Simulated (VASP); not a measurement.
# Cs: single point with PBE

The system is Cs.

```
Cs
1.0
    -3.08585    3.08585    3.08585
     3.08585   -3.08585    3.08585
     3.08585    3.08585   -3.08585
Cs
1
Direct
  0.00000 0.00000 0.00000
```

```json
{"Program": "VASP 6.6.1", "Task": "single point", "Functional": "PBE", "Potentials or basis": "VASP PAW PBE potentials, release 64 (Cs_sv)", "Cutoff": "500 eV", "k mesh": "10 × 10 × 10", "Occupations": "gaussian, width 0.05 eV", "Spin": "no spin polarisation"}
```

```json
{"Pressure": "0.0 GPa", "Band gap on the k mesh": "zero (an odd number of electrons rules out a gap without spin polarisation)"}
```

Levels at points of the mesh, in eV from the Fermi level:
```tsv
k point	band 2	band 3	band 4	band 5	band 6	band 7
(0.00, 0.00, 0.00)	-10.63	-10.63	-10.63	-1.67	2.46	2.46
(0.50, 0.00, 0.00)	-10.76	-10.67	-10.63	0.03	0.84	1.63
(0.50, 0.50, 0.50)	-10.72	-10.72	-10.72	0.65	0.65	2.94
```

Wall time 38 s on 1 thread of Intel(R) Xeon(R) Processor (Emerald Rapids), with other jobs on the host, peak memory 0.25 GiB.

Caveat: spin-orbit coupling is left out, which moves the levels of the heavy elements.
